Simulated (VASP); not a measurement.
# C (C2/m) in VASP: further runs, part 2 of 2

VASP 6.6.1. Earlier steps stand in the parts before.

**4. Single point, PBE+D3(BJ) (atoms displaced along several vibrational modes)**

Contents of INCAR:

```
  ALGO = Normal
  EDIFF = 1E-7
  ENCUT = 520
  GGA = PE
  ISIF = 2
  ISMEAR = 0
  IVDW = 12
  LASPH = T
  LCHARG = F
  LREAL = F
  LWAVE = F
  NBANDS = 11
  NELM = 80
  PREC = Accurate
  SIGMA = 0.05
```

Contents of KPOINTS:

```
k-points
0
Gamma
  15 15 15
```

Contents of POSCAR:

```
C
1.0
    1.2324809262      0.7115731945      3.3609366220
   -1.2324809262      0.7115731945      3.3609366220
    0.0000000000     -1.4231463891      3.3609366220
C
2
Direct
    0.1677932643      0.1677932643      0.1783332903
    0.8322067357      0.8322067357      0.8216667097
```

Potentials or basis: VASP PAW PBE potentials, release 64 (C).

Launch:

```sh
cat potpaw_PBE.64/C/POTCAR > POTCAR
mpirun -np 1 vasp_std > vasp.out
```

OUTCAR:

```text
EDIFF = 1E-7
   ENCUT = 520
   GGA = PE
   ISIF = 2
   ISMEAR = 0
   IVDW = 12
   LASPH = T
   LREAL = F
   NELM = 80
   PREC = Accurate
 IVDW          = 12

 ion  position               nearest neighbor table
   1  0.168  0.168  0.178-   2 1.40   2 1.44   2 1.44
   2  0.832  0.832  0.822-   1 1.40   1 1.44   1 1.44

  LATTYP: Found a trigonal (rhomboedric) cell.
 ALAT       =     3.6498274783
 COS(alpha) =     0.7719417768

  Lattice vectors:

 A1 = (   1.2324809262,   0.7115731945,   3.3609366220)
 A2 = (  -1.2324809262,   0.7115731945,   3.3609366220)
 A3 = (   0.0000000000,  -1.4231463891,   3.3609366220)

Analysis of symmetry for initial positions (statically):
=====================================================================
 Subroutine PRICEL returns:
 Original cell was already a primitive cell.

 Routine SETGRP: Setting up the symmetry group for a
 trigonal (rhombohedral) supercell.

 Subroutine GETGRP returns: Found  4 space group operations
 (whereof  4 operations were pure point group operations)
 out of a pool of 12 trial point group operations.

The static configuration has the point symmetry C_2h.

Analysis of symmetry for dynamics (positions and initial velocities):
=====================================================================
 Subroutine PRICEL returns:
 Original cell was already a primitive cell.

 Routine SETGRP: Setting up the symmetry group for a
 trigonal (rhombohedral) supercell.

 Subroutine GETGRP returns: Found  4 space group operations
 (whereof  4 operations were pure point group operations)
 out of a pool of 12 trial point group operations.

The dynamic configuration has the point symmetry C_2h.

 Subroutine INISYM returns: Found  4 space group operations
 (whereof  4 operations are pure point group operations),
 and found     1 'primitive' translations

----------------------------------------------------------------------------------------

                                     Primitive cell

  volume of cell :      17.6853

  direct lattice vectors                    reciprocal lattice vectors
     1.232480926  0.711573195  3.360936622     0.405685791  0.234222801  0.099178702
    -1.232480926  0.711573195  3.360936622    -0.405685791  0.234222801  0.099178702
     0.000000000 -1.423146389  3.360936622     0.000000000 -0.468445602  0.099178702

  length of vectors
     3.649827478  3.649827478  3.649827478     0.478829507  0.478829507  0.478829507

  position of ions in fractional coordinates (direct lattice)
     0.167793264  0.167793264  0.178333290
     0.832206736  0.832206736  0.821666710

  ion indices of the primitive-cell ions
   primitive index   ion index
                 1           1
                 2           2

----------------------------------------------------------------------------------------

 KPOINTS: k-points

Automatic generation of k-mesh.
 Grid dimensions read from file:
 generate k-points for:   15   15   15

 Generating k-lattice:

  Cartesian coordinates                     Fractional coordinates (reciprocal lattice)
     0.027045719  0.015614853  0.006611913     0.066666667  0.000000000  0.000000000
    -0.027045719  0.015614853  0.006611913     0.000000000  0.066666667  0.000000000
     0.000000000 -0.031229707  0.006611913    -0.000000000 -0.000000000  0.066666667

  Length of vectors
[... 38 lines left out ...]
   number of dos      NEDOS =    301   number of ions     NIONS =      2
   total plane-waves  NPLWV =  21952
   dimension x,y,z NGX =    28 NGY =   28 NGZ =   28
   dimension x,y,z NGXF=    56 NGYF=   56 NGZF=   56
   ions per type =               2
   NGX,Y,Z   is equivalent  to a cutoff of  12.75, 12.75, 12.75 a.u.
   NGXF,Y,Z  is equivalent  to a cutoff of  25.51, 25.51, 25.51 a.u.
 SYSTEM =  unknown system
   PREC   = accura    normal or accurate (medium, high low for compatibility)
   ISTART =      0    job   : 0-new  1-cont  2-samecut
   ICHARG =      2    charge: 1-file 2-atom 10-const
   ISPIN  =      1    spin polarized calculation?
   LNONCOLLINEAR =      F non collinear calculations
   LSORBIT =      F    spin-orbit coupling
   LASPH  =      T    aspherical Exc in radial PAW
   ENCUT  =  520.0 eV  38.22 Ry    6.18 a.u.   6.79  6.79  6.79*2*pi/ulx,y,z
   NELM   =     80;   NELMIN=  2; NELMDL= -5     # of ELM steps
   EDIFF  = 0.1E-06   stopping-criterion for ELM
   LREAL  =      F    real-space projection
   EDIFFG = 0.1E-05   stopping-criterion for IOM
   NSW    =      0    number of steps for IOM
   IBRION =     -1    ionic relax: 0-MD 1-quasi-New 2-CG
   NFREE  =      0    steps in history (QN), initial steepest desc. (CG)
   ISIF   =      2    stress and relaxation
   ISYM   =      2    0-nonsym 1-usesym 2-fastsym
   POTIM  = 0.5000    time-step for ionic-motion
   TEBEG  =    0.0;   TEEND  =   0.0 temperature during run
   PSTRESS=    0.0 pullay stress
   NELECT =       8.0000    total number of electrons
   NUPDOWN=      -1.0000    fix difference up-down
   EMIN   =  10.00;   EMAX   =-10.00  energy-range for DOS
   EFERMI =   0.00;   METHOD = LEGACY
   ISMEAR =     0;   SIGMA  =   0.05  broadening in eV -4-tet -1-fermi 0-gaus
   EFERMI_NEDOS =   21; number of points for ismear=-14 and -15
   IALGO  =     38    algorithm
   IMIX   =      4    mixing-type and parameters
     AMIX     =   0.40;   BMIX     =  1.00
     AMIX_MAG =   1.60;   BMIX_MAG =  1.00
  volume/ion in A,a.u.               =       8.84        59.67
  Fermi-wavevector in a.u.,A,eV,Ry     =   1.256708  2.374834 21.487884  1.579315
  Thomas-Fermi vector in A             =   2.390403
   LORBIT       =      0    0 simple, 1 ext, 2 COOP (PROOUT), +10 PAW based schemes
   GGA     = PE    functional components
   LHFCALC =     F    Hartree Fock is set to
   AEXX    =    0.0000 exact exchange contribution
   IVDW    =    12    specifies the selected vdW correction
   LEPSILON=     F    determine dielectric tensor
   LRPA    =     F    only Hartree local field effects (RPA)
 non-spin polarized calculation
 Gauss-broadening in eV      SIGMA  =   0.05
  energy-cutoff  :      520.00
  volume of cell :       17.69
 maximum number of plane-waves:       490
   NGX = 13   NGY = 13   NGZ = 13

 number of electron       8.0000000 magnetization

 Free energy of the ion-electron system (eV)
  ---------------------------------------------------
  ext. energy  EPLUGINS =         0.00000000
  ---------------------------------------------------
  free energy    TOTEN  =       -18.32431776 eV

  energy without entropy =      -18.32430231  energy(sigma->0) =      -18.32431003

 E-fermi :   4.6269     XC(G=0): -10.3249

 val. band max:        4.5826986485   @ k =  -0.3333   0.3333   0.0000
 cond. band min:       4.6711608375   @ k =  -0.3333   0.3333   0.0000
 fundamental gap:      0.0884621890
 Fermi energy:         4.6269479499

 k-point     1 :       0.0000    0.0000    0.0000
  band No.  band energies     occupation
      1     -14.9688      2.00000
      2      -1.8661      2.00000
      3       1.2959      2.00000
      4       2.1873      2.00000
      5       8.7272      0.00000
      6      12.4583      0.00000
      7      13.6202      0.00000
      8      16.1975      0.00000
      9      17.2863      0.00000
     10      27.4268      0.00000
     11      30.1908      0.00000
[... 309 lines left out ...]
 k-point    24 :       0.2667    0.0667   -0.0000
  band No.  band energies     occupation
      1     -13.5681      2.00000
      2      -2.2755      2.00000
      3      -0.6001      2.00000
      4      -0.4180      2.00000
      5      10.6520      0.00000
      6      12.6453      0.00000
      7      13.3224      0.00000
      8      17.0230      0.00000
      9      20.2020      0.00000
     10      23.4848      0.00000
     11      27.5205      0.00000

 [... further k-points ...]

------------------------ aborting loop because EDIFF is reached ----------------------------------------

 Edisp (eV)   -0.31217

 E8    (eV) :    -0.0885

  FORCE on cell =-STRESS in cart. coord.  units (eV):
  Direction    XX          YY          ZZ          XY          YZ          ZX
  --------------------------------------------------------------------------------------
  -------------------------------------------------------------------------------------
  Total      -0.20169     0.46761    -0.13756     0.00000     0.15577     0.00000
  in kB     -18.27211    42.36281   -12.46243     0.00000    14.11183     0.00000
  external pressure =        3.88 kB  Pullay stress =        0.00 kB

 VOLUME and BASIS-vectors are now :
 -----------------------------------------------------------------------------
  energy-cutoff  :      520.00
  volume of cell :       17.69
      direct lattice vectors                 reciprocal lattice vectors
     1.232480926  0.711573195  3.360936622     0.405685791  0.234222801  0.099178702
    -1.232480926  0.711573195  3.360936622    -0.405685791  0.234222801  0.099178702
     0.000000000 -1.423146389  3.360936622     0.000000000 -0.468445602  0.099178702

 POSITION                                       TOTAL-FORCE (eV/Angst)
 -----------------------------------------------------------------------------------
      0.00000     -0.01500      1.72725         0.000000      1.635414     -1.560858
      0.00000      0.01500      8.35556         0.000000     -1.635414      1.560858
 -----------------------------------------------------------------------------------
    total drift:                               -0.000000     -0.000000      0.000000

  FREE ENERGIE OF THE ION-ELECTRON SYSTEM (eV)
  ---------------------------------------------------
  free  energy   TOTEN  =       -18.6364852687 eV

  energy  without entropy=      -18.6364698218  energy(sigma->0) =      -18.63647755
```

OSZICAR:

```text
N       E                     dE             d eps       ncg     rms          rms(c)
DAV:   1     0.594618964772E+01    0.59462E+01   -0.45648E+03 20486   0.664E+02
DAV:   2    -0.189021779838E+02   -0.24848E+02   -0.23615E+02 26002   0.131E+02
DAV:   3    -0.194926540668E+02   -0.59048E+00   -0.58922E+00 25182   0.169E+01
DAV:   4    -0.194947985670E+02   -0.21445E-02   -0.21444E-02 23011   0.124E+00
DAV:   5    -0.194948067162E+02   -0.81492E-05   -0.81492E-05 25269   0.710E-02    0.629E+00
DAV:   6    -0.186031781904E+02    0.89163E+00   -0.76971E-01 23200   0.506E+00    0.366E+00
DAV:   7    -0.183211490814E+02    0.28203E+00   -0.86857E-01 23756   0.541E+00    0.103E+00
DAV:   8    -0.183244282931E+02   -0.32792E-02   -0.18954E-02 22266   0.885E-01    0.113E-01
DAV:   9    -0.183242490371E+02    0.17926E-03   -0.55174E-04 24326   0.150E-01    0.519E-02
DAV:  10    -0.183243166534E+02   -0.67616E-04   -0.11488E-04 22598   0.762E-02    0.243E-02
DAV:  11    -0.183243175051E+02   -0.85178E-06   -0.65091E-06 24140   0.153E-02    0.341E-03
DAV:  12    -0.183243177626E+02   -0.25746E-06   -0.41040E-07 22741   0.503E-03    0.125E-03
DAV:  13    -0.183243177571E+02    0.55164E-08   -0.43068E-08 23535   0.142E-03
   1 F= -.18636485E+02 E0= -.18636478E+02  d E =-.154470E-04
```

Run time: 2.8 min. Hardware: 1 thread of Intel Xeon Platinum 8488C (Sapphire Rapids), shared host; peak memory 0.27 GiB.

What came out:

```yaml
Free_energy: -18.6365 eV
Pressure: 0.4 GPa
Largest_force: 2.261 eV/Å
Dispersion_energy_per_atom: -0.156 eV
```

Forces in eV/Å, atoms in the order of the input:
```
C    0.000  1.635 -1.561
C    0.000 -1.635  1.561
```

Caveat: the cell differs from its parent crystal (atoms displaced along several vibrational modes); the stress differs along the axes, from -2 to 4 GPa; forces of over 1 eV/Å act on the atoms, so gaps and moduli don't describe the material at rest.

**5. Single point, PBE+D3(BJ) (atoms displaced along several vibrational modes)**

Contents of INCAR:

```
PREC = Accurate
ENCUT = 520
EDIFF = 1E-6
ISMEAR = 0
SIGMA = 0.05
LREAL = False
LASPH = True
NELM = 60
ALGO = Normal
ISIF = 2
LWAVE = False
LCHARG = False
GGA = PE
IVDW = 12
NBANDS = 11
```

Contents of KPOINTS:

```
regular mesh
0
Gamma
  15 15 15
```

Contents of POSCAR:

```
C
1.0
    1.2324809262      0.7115731945      3.3609366220
   -1.2324809262      0.7115731945      3.3609366220
    0.0000000000     -1.4231463891      3.3609366220
C
2
Direct
    0.1548927851      0.1548927851      0.1970528893
    0.8451072149      0.8451072149      0.8029471107
```

Launch:

```sh
cat potpaw_PBE.64/C/POTCAR > POTCAR
mpirun -np 1 vasp_std > vasp.out
```

Wall time 3 min (1 thread of Intel Xeon Platinum 8488C (Sapphire Rapids), shared host); peak memory 0.27 GiB.

The run converged. Its results:

* Free energy: -18.2940 eV
* Pressure: 7.7 GPa
* Largest force: 7.429 eV/Å
* Dispersion energy per atom: -0.156 eV

Forces in eV/Å, atoms in the order of the input:
```
C    0.000  7.396 -0.695
C    0.000 -7.396  0.695
```

Stress tensor (GPa, compression positive):
```
-3.52  0.00  0.00
 0.00 26.88  3.09
 0.00  3.09 -0.21
```

Caveat: the cell differs from its parent crystal (atoms displaced along several vibrational modes); the stress differs along the axes, from -4 to 27 GPa; forces of over 1 eV/Å act on the atoms, so gaps and moduli don't describe the material at rest.

**6. Summary**

| cell | pressure (GPa) | largest force (eV/Å) |
| --- | --- | --- |
| as given, atomic positions A | 4.3 | 5.40 |
| as given, atomic positions B | 2.5 | 4.70 |
| as given, atomic positions C | 0.4 | 2.26 |
| as given, atomic positions D | 7.7 | 7.43 |

Alike in all rows: task single point; level PBE+D3(BJ); potentials or basis VASP PAW PBE potentials, release 64 (C); no spin polarisation; k mesh 15 × 15 × 15; cutoff (eV) 520; smearing gaussian 0.05 eV.

Caveats: forces of over 1 eV/Å act on the atoms, so gaps and moduli don't describe the material at rest; the stress differs along the axes, from -4 to 17 GPa (at least some runs); the stress differs along the axes, from -3 to 13 GPa (at least some runs); the stress differs along the axes, from -2 to 4 GPa (at least some runs); the stress differs along the axes, from -4 to 27 GPa (at least some runs).

Absolute energies hang on the potentials; compare differences alone.
